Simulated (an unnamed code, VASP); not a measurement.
**One calculation of RbH3, two programs**

```
CELL_PARAMETERS angstrom
5.11942 0.00000 0.00000
0.00000 2.61821 2.58542
0.00000 -2.61821 2.58542
ATOMIC_POSITIONS crystal
Rb 0.00000 0.12528 0.12528
H 0.70558 0.62491 0.62491
H 0.50000 0.62489 0.62489
H 0.29442 0.62491 0.62491
```

Alike in both runs: functional PBE; k mesh 2 × 6 × 6; occupations gaussian, width 0.1 eV; no spin polarisation.

The unnamed code relaxed the structure, and its values are those at the end. VASP's run is a single point on that final structure, the one shown.

|  | VASP | unnamed code |
| --- | --- | --- |
| version | VASP 6.6.1 | unnamed code |
| potentials or method | VASP PAW PBE potentials, release 64 (Rb_sv, H) | scalar-relativistic, plane waves, PAW |
| plane-wave cutoff (eV) | 520 | 420 |
| valence electrons in the cell | 12 | 12 |

|  | VASP | unnamed code | unnamed code less VASP |
| --- | --- | --- | --- |
| gap on the k mesh at the Fermi level (eV) | 1.72 | 1.73 | +0.006 |
| least direct gap on the mesh (eV) | 2.25 | 2.25 | +0.002 |
| pressure (GPa) | -0.1 | 0.0 | +0.06 |
| rms of the force components (eV/Å) | 0.003 | 0.000 | -0.0028 |

With one functional, cell and mesh, what is left measures potentials, basis and numerics.

The k mesh is coarse, so the values compare programs but aren't converged.

Time and hardware:

- unnamed code: 57 s of wall time on 1 thread of an Arm Neoverse V1, started by `dft run input.yaml --threads 1 --pin off --max-ram 2048MiB --backend cpu --events-out ev --progress --plain --runs-dir out`.

Each run was timed once on a shared host, so it is rough. The unnamed code's time covers its whole relaxation, of 24 steps. The unnamed code was a development build.
